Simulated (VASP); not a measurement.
# LaN (P1) in VASP: notebook

The runs below take LaN through single point, with LDA.

Everything below comes from runs of VASP 6.6.1. Logs are shortened: lines on timing, memory, paths and dates and some standing lists are left out, and cuts for length are marked.

**1. The cell of the first run**

The typed cell holds 4 atoms: a = 4.136 Å, b = 4.136 Å, c = 5.923 Å, α = 90.00°, β = 90.00°, γ = 120.00°.

**2. Single point, LDA**

INCAR

```
SYSTEM = LaN
ALGO     = Normal         ! electronic algorithm
EDIFF    = 1E-6           ! SCF threshold, eV
ENCUT    = 520            ! plane-wave cutoff, eV
ISIF     = 2              ! what is computed and relaxed
ISMEAR   = 0              ! smearing method
LASPH    = .True.         ! aspherical terms in the spheres
LCHARG   = .False.        ! write CHGCAR
LREAL    = .False.        ! projectors in reciprocal space
LWAVE    = .False.        ! write WAVECAR
NBANDS   = 24             ! bands
NELM     = 60             ! most SCF steps
PREC     = Accurate       ! precision mode
SIGMA    = 0.01           ! smearing width, eV
```

KPOINTS

```
k-points
0
Gamma
  6 6 4
  0 0 0
```

POSCAR

```
LaN
1.0
    4.1362225300      0.0000000000      0.0000000000
   -2.0681112700      3.5820737900      0.0000000000
    0.0000000000      0.0000000000      5.9225931000
La N
2 2
Direct
    0.3293876456      0.6668134014      1.0028321832
    0.6609072811      0.3333744517      0.4849058057
    0.3363083965      0.6634865014      0.4031424216
    0.6514585624      0.3243510039      0.9061397171
```

Potentials or basis: VASP PAW LDA potentials, release 64 (La, N).

Run with:

```sh
> cat potpaw_LDA.64/La/POTCAR potpaw_LDA.64/N/POTCAR > POTCAR
> mpirun -np 1 vasp_std > vasp.out
```

OUTCAR:

```text
SYSTEM = LaN
   EDIFF = 1E-6
   ENCUT = 520
   ISIF = 2
   ISMEAR = 0
   LASPH = .True.
   LREAL = .False.
   NELM = 60
   PREC = Accurate

 ion  position               nearest neighbor table
   1  0.329  0.667  0.003-   3 2.37   4 2.42   4 2.45   4 2.50
   2  0.661  0.333  0.485-   3 2.39   3 2.45   3 2.47   4 2.50
   3  0.336  0.663  0.403-   1 2.37   2 2.39   2 2.45   2 2.47
   4  0.651  0.324  0.906-   1 2.42   1 2.45   1 2.50   2 2.50

  LATTYP: Found a hexagonal cell.
 ALAT       =     4.1362225300
 C/A-ratio  =     1.4318845413

  Lattice vectors:

 A1 = (   4.1362225300,   0.0000000000,   0.0000000000)
 A2 = (  -2.0681112700,   3.5820737900,   0.0000000000)
 A3 = (   0.0000000000,   0.0000000000,   5.9225931000)

Analysis of symmetry for initial positions (statically):
=====================================================================
 Subroutine PRICEL returns:
 Original cell was already a primitive cell.

 Routine SETGRP: Setting up the symmetry group for a
 hexagonal supercell.

 Subroutine GETGRP returns: Found  1 space group operations
 (whereof  1 operations were pure point group operations)
 out of a pool of 24 trial point group operations.

The static configuration has the point symmetry C_1 .

Analysis of symmetry for dynamics (positions and initial velocities):
=====================================================================
 Subroutine PRICEL returns:
 Original cell was already a primitive cell.

 Routine SETGRP: Setting up the symmetry group for a
 hexagonal supercell.

 Subroutine GETGRP returns: Found  1 space group operations
 (whereof  1 operations were pure point group operations)
 out of a pool of 24 trial point group operations.

The dynamic configuration has the point symmetry C_1 .

 Subroutine INISYM returns: Found  1 space group operations
 (whereof  1 operations are pure point group operations),
 and found     1 'primitive' translations

----------------------------------------------------------------------------------------

                                     Primitive cell

  volume of cell :      87.7506

  direct lattice vectors                    reciprocal lattice vectors
     4.136222530  0.000000000  0.000000000     0.241766489  0.139583948  0.000000000
    -2.068111270  3.582073790  0.000000000     0.000000000  0.279167895  0.000000000
     0.000000000  0.000000000  5.922593100     0.000000000  0.000000000  0.168844961

[... 86 lines left out ...]
   NELM   =     60;   NELMIN=  2; NELMDL= -5     # of ELM steps
   EDIFF  = 0.1E-05   stopping-criterion for ELM
   LREAL  =      F    real-space projection
   EDIFFG = 0.1E-04   stopping-criterion for IOM
   NSW    =      0    number of steps for IOM
   IBRION =     -1    ionic relax: 0-MD 1-quasi-New 2-CG
   NFREE  =      0    steps in history (QN), initial steepest desc. (CG)
   ISIF   =      2    stress and relaxation
   ISYM   =      2    0-nonsym 1-usesym 2-fastsym
   POTIM  = 0.5000    time-step for ionic-motion
   TEBEG  =    0.0;   TEEND  =   0.0 temperature during run
   PSTRESS=    0.0 pullay stress
   NELECT =      32.0000    total number of electrons
   NUPDOWN=      -1.0000    fix difference up-down
   EMIN   =  10.00;   EMAX   =-10.00  energy-range for DOS
   EFERMI =   0.00;   METHOD = LEGACY
   ISMEAR =     0;   SIGMA  =   0.01  broadening in eV -4-tet -1-fermi 0-gaus
   EFERMI_NEDOS =   21; number of points for ismear=-14 and -15
   IALGO  =     38    algorithm
   IMIX   =      4    mixing-type and parameters
     AMIX     =   0.40;   BMIX     =  1.00
     AMIX_MAG =   1.60;   BMIX_MAG =  1.00
  volume/ion in A,a.u.               =      21.94       148.04
  Fermi-wavevector in a.u.,A,eV,Ry     =   1.169611  2.210244 18.612627  1.367990
  Thomas-Fermi vector in A             =   2.306081
   LORBIT       =      0    0 simple, 1 ext, 2 COOP (PROOUT), +10 PAW based schemes
   GGA     = CA    functional components
   LHFCALC =     F    Hartree Fock is set to
   AEXX    =    0.0000 exact exchange contribution
   IVDW    =     0    specifies the selected vdW correction
   LEPSILON=     F    determine dielectric tensor
   LRPA    =     F    only Hartree local field effects (RPA)
 non-spin polarized calculation
 Gauss-broadening in eV      SIGMA  =   0.01
  energy-cutoff  :      520.00
  volume of cell :       87.75
 maximum number of plane-waves:      2398
   NGX = 15   NGY = 15   NGZ = 23

 number of electron      32.0000000 magnetization

 Free energy of the ion-electron system (eV)
  ---------------------------------------------------
  ext. energy  EPLUGINS =         0.00000000
  ---------------------------------------------------
  free energy    TOTEN  =       -34.66744211 eV

  energy without entropy =      -34.66744211  energy(sigma->0) =      -34.66744211

 E-fermi :   6.1850     XC(G=0):  -9.9667

 val. band max:        6.0804258180   @ k =   0.3333   0.3333   0.0000
 cond. band min:       7.0831718478   @ k =   0.0000   0.0000   0.0000
 fundamental gap:      1.0027460298
 Fermi energy:         6.1850197766

 k-point     1 :       0.0000    0.0000    0.0000
  band No.  band energies     occupation
      1     -24.9935      2.00000
      2     -24.6857      2.00000
      3      -9.9417      2.00000
      4      -8.7045      2.00000
      5      -8.6715      2.00000
      6      -8.3235      2.00000
[... 637 lines left out ...]
     23       9.5543      0.00000
     24       9.6962      0.00000

 [... further k-points ...]

------------------------ aborting loop because EDIFF is reached ----------------------------------------

  FORCE on cell =-STRESS in cart. coord.  units (eV):
  Direction    XX          YY          ZZ          XY          YZ          ZX
  --------------------------------------------------------------------------------------
  -------------------------------------------------------------------------------------
  Total       -2.5438224     -2.4597899     -1.8629426     -0.1776755     -0.0737414      0.0657129
  in kB      -46.4458649    -44.9115745    -34.0141595     -3.2440529     -1.3463922      1.1998062
  external PRESSURE =     -41.7905330 kB  Pullay stress =       0.0000000 kB

 VOLUME and BASIS-vectors are now :
 -----------------------------------------------------------------------------
  energy-cutoff  :      520.00
  volume of cell :       87.75
      direct lattice vectors                 reciprocal lattice vectors
     4.136222530  0.000000000  0.000000000     0.241766489  0.139583948  0.000000000
    -2.068111270  3.582073790  0.000000000     0.000000000  0.279167895  0.000000000
     0.000000000  0.000000000  5.922593100     0.000000000  0.000000000  0.168844961

 POSITION                                       TOTAL-FORCE (eV/Angst)
 -----------------------------------------------------------------------------------
     -0.01662      2.38857      0.01677        -0.110595     -0.154169     -1.084240
      2.04420      1.19417      2.87190         0.201522     -0.082059      0.869427
      0.01888      2.37666      2.38765        -0.203360      0.072598      0.162433
      2.02378      1.16185      5.36670         0.112433      0.163630      0.052380
 -----------------------------------------------------------------------------------
    total drift:                               -0.000042      0.000133      0.000718

  FREE ENERGIE OF THE ION-ELECTRON SYSTEM (eV)
  ---------------------------------------------------
  free  energy   TOTEN  =       -34.6674421127 eV

  energy  without entropy=      -34.6674421127  energy(sigma->0) =      -34.66744211
```

It took 95 s on 1 thread of Intel Xeon 6975P-C (Granite Rapids), shared host; peak memory 0.29 GiB.

Results:

```yaml
Free_energy: -34.6674 eV
Pressure: -4.2 GPa
Largest_force: 1.101 eV/Å
Band_gap_on_the_k_mesh: 1.00 eV (least direct gap 1.44 eV)
```

Forces in eV/Å, atoms in the order of the input:
```
La  -0.111 -0.154 -1.084
La   0.202 -0.082  0.869
N   -0.203  0.073  0.162
N    0.112  0.164  0.052
```

Levels at points of the mesh, in eV from the valence-band top:
```csv
k point,band 13,band 14,band 15,band 16,band 17,band 18,band 19,band 20
"(0.00, 0.00, 0.00)",-1.66,-1.58,-1.53,-0.44,1.00,2.68,2.70,3.00
"(0.50, 0.00, 0.00)",-1.47,-0.87,-0.56,-0.26,1.55,2.40,2.81,2.97
"(0.00, 0.50, 0.00)",-1.45,-0.86,-0.54,-0.27,1.63,2.26,2.79,2.98
"(0.50, 0.50, 0.00)",-1.44,-0.85,-0.55,-0.28,1.66,2.20,2.78,2.98
"(0.00, 0.00, 0.50)",-2.09,-1.93,-1.87,-1.78,2.09,2.31,3.14,3.15
"(0.50, 0.00, 0.50)",-1.29,-1.03,-0.95,-0.73,2.29,2.48,3.18,3.31
"(0.00, 0.50, 0.50)",-1.26,-1.03,-0.92,-0.73,2.20,2.40,3.18,3.33
"(0.50, 0.50, 0.50)",-1.26,-1.03,-0.91,-0.72,2.14,2.40,3.17,3.31
```

Caveat: the cell stands under tension; spin-orbit coupling is left out, which moves the levels of the heavy elements; forces of over 1 eV/Å act on the atoms, so gaps and moduli don't describe the material at rest. A k mesh can miss the band edges.

**3. Single point, LDA**

INCAR

```
SYSTEM = LaN
PREC = Accurate
ENCUT = 520
EDIFF = 1E-6
ISMEAR = 0
SIGMA = 0.01
LREAL = .False.
LASPH = .True.
NELM = 80
ALGO = Normal
ISIF = 2
LWAVE = .False.
LCHARG = .False.
GGA = CA
NBANDS = 24
```

KPOINTS

```
Automatic mesh
0
Gamma
  6 6 4
  0 0 0
```

POSCAR

```
LaN
1.0
    4.1362225300      0.0000000000      0.0000000000
   -2.0681112700      3.5820737900      0.0000000000
    0.0000000000      0.0000000000      5.9225931000
La N
2 2
Direct
    0.3292203135      0.6644261409      0.9904496029
    0.6663603738      0.3346753056      0.4937187190
    0.3302665050      0.6621805751      0.4052145078
    0.6522147055      0.3267433275      0.9076374377
```

Potentials or basis: VASP PAW LDA potentials, release 64 (La, N).

Run with:

```sh
> cat potpaw_LDA.64/La/POTCAR potpaw_LDA.64/N/POTCAR > POTCAR
> mpirun -np 1 vasp_std > vasp.out
```

It took 2 min on 1 thread of Intel Xeon 6975P-C (Granite Rapids), shared host; peak memory 0.29 GiB.

Results (log left out):

- Free energy: -34.7223 eV
- Pressure: -4.6 GPa
- Largest force: 0.257 eV/Å
- Band gap on the k mesh: 0.99 eV (least direct gap 1.48 eV)

Forces on the atoms (eV/Å):
```
La  -0.140 -0.060  0.207
La  -0.036 -0.128 -0.151
N    0.004  0.101  0.037
N    0.172  0.087 -0.093
```

Stress tensor (GPa, compression positive):
```
-4.57 -0.11 -0.11
-0.11 -4.73 -0.11
-0.11 -0.11 -4.42
```

Levels at points of the mesh, in eV from the valence-band top:
```csv
k point,band 13,band 14,band 15,band 16,band 17,band 18,band 19,band 20
"(0.00, 0.00, 0.00)",-1.71,-1.67,-1.51,-0.49,0.99,2.69,2.71,3.03
"(0.50, 0.00, 0.00)",-1.40,-0.83,-0.66,-0.30,1.56,2.33,2.77,2.96
"(0.00, 0.50, 0.00)",-1.40,-0.83,-0.65,-0.30,1.60,2.29,2.76,2.95
"(0.50, 0.50, 0.00)",-1.39,-0.82,-0.65,-0.30,1.63,2.23,2.75,2.96
"(0.00, 0.00, 0.50)",-2.08,-2.05,-1.97,-1.92,2.17,2.22,3.19,3.20
"(0.50, 0.00, 0.50)",-1.16,-1.10,-0.86,-0.86,2.26,2.41,3.25,3.28
"(0.00, 0.50, 0.50)",-1.16,-1.09,-0.88,-0.84,2.25,2.38,3.24,3.28
"(0.50, 0.50, 0.50)",-1.15,-1.08,-0.87,-0.85,2.24,2.32,3.24,3.28
```

Caveat: the cell stands under tension; spin-orbit coupling is left out, which moves the levels of the heavy elements. A k mesh can miss the band edges.

**4. Single point, LDA**

INCAR

```
SYSTEM = LaN
  PREC = Accurate
  ENCUT = 520
  EDIFF = 1E-7
  ISMEAR = 0
  SIGMA = 0.01
  LREAL = .FALSE.
  LASPH = .TRUE.
  NELM = 80
  ALGO = Normal
  ISIF = 2
  LWAVE = .FALSE.
  LCHARG = .FALSE.
  NBANDS = 24
```

KPOINTS

```
regular mesh
0
G
  6 6 4
  0 0 0
```

POSCAR

```
LaN
1.0
    4.1362225300      0.0000000000      0.0000000000
   -2.0681112700      3.5820737900      0.0000000000
    0.0000000000      0.0000000000      5.9225931000
La N
2 2
Direct
    0.3246153972      0.6626384717      0.9924714042
    0.6635574260      0.3308123912      0.4926653380
    0.3321998782      0.6653516215      0.4057984277
    0.6576891337      0.3292228269      0.9060851832
```

Run with:

```sh
> cat potpaw_LDA.64/La/POTCAR potpaw_LDA.64/N/POTCAR > POTCAR
> mpirun -np 1 vasp_std > vasp.out
```

Wall time 2.1 min (1 thread of Intel Xeon 6975P-C (Granite Rapids), shared host); peak memory 0.29 GiB.

Results (log left out):

* Free energy: -34.7289 eV
* Pressure: -4.6 GPa
* Largest force: 0.043 eV/Å
* Band gap on the k mesh: 1.00 eV (least direct gap 1.47 eV)

Forces in eV/Å, atoms in the order of the input:
```
La   0.039  0.012  0.015
La  -0.014  0.009 -0.007
N   -0.035 -0.023  0.003
N    0.010  0.002 -0.011
```

Stress tensor (GPa, compression positive):
```
-4.70  0.08  0.01
 0.08 -4.72  0.01
 0.01  0.01 -4.25
```

Levels at points of the mesh, in eV from the valence-band top:
| k point | band 14 | band 15 | band 16 | band 17 | band 18 | band 19 |
| --- | --- | --- | --- | --- | --- | --- |
| (0.00, 0.00, 0.00) | -1.68 | -1.52 | -0.47 | 1.00 | 2.69 | 2.72 |
| (0.50, 0.00, 0.00) | -0.82 | -0.65 | -0.29 | 1.59 | 2.30 | 2.79 |
| (0.00, 0.50, 0.00) | -0.82 | -0.63 | -0.29 | 1.61 | 2.28 | 2.77 |
| (0.50, 0.50, 0.00) | -0.82 | -0.63 | -0.29 | 1.61 | 2.28 | 2.77 |
| (0.00, 0.00, 0.50) | -2.09 | -1.95 | -1.94 | 2.20 | 2.20 | 3.22 |
| (0.50, 0.00, 0.50) | -1.11 | -0.87 | -0.86 | 2.32 | 2.34 | 3.28 |
| (0.00, 0.50, 0.50) | -1.11 | -0.86 | -0.86 | 2.31 | 2.32 | 3.27 |
| (0.50, 0.50, 0.50) | -1.11 | -0.86 | -0.86 | 2.31 | 2.32 | 3.27 |

Caveat: the cell stands under tension; spin-orbit coupling is left out, which moves the levels of the heavy elements. A k mesh can miss the band edges.

**5. The runs side by side**

| cell | gap on the mesh (eV) | pressure (GPa) | largest force (eV/Å) |
| --- | --- | --- | --- |
| as given, atomic positions A | 1.00 | -4.2 | 1.10 |
| as given, atomic positions B | 0.99 | -4.6 | 0.26 |
| as given, atomic positions C | 1.00 | -4.6 | 0.04 |

Alike in all rows: task single point; level LDA; potentials or basis VASP PAW LDA potentials, release 64 (La, N); no spin polarisation; k mesh 6 × 6 × 4; cutoff (eV) 520; smearing gaussian 0.01 eV.

Caveats: the cell stands under tension; spin-orbit coupling is left out, which moves the levels of the heavy elements; forces of over 1 eV/Å act on the atoms, so gaps and moduli don't describe the material at rest (at least some runs).

Absolute energies hang on the potentials; compare differences alone.
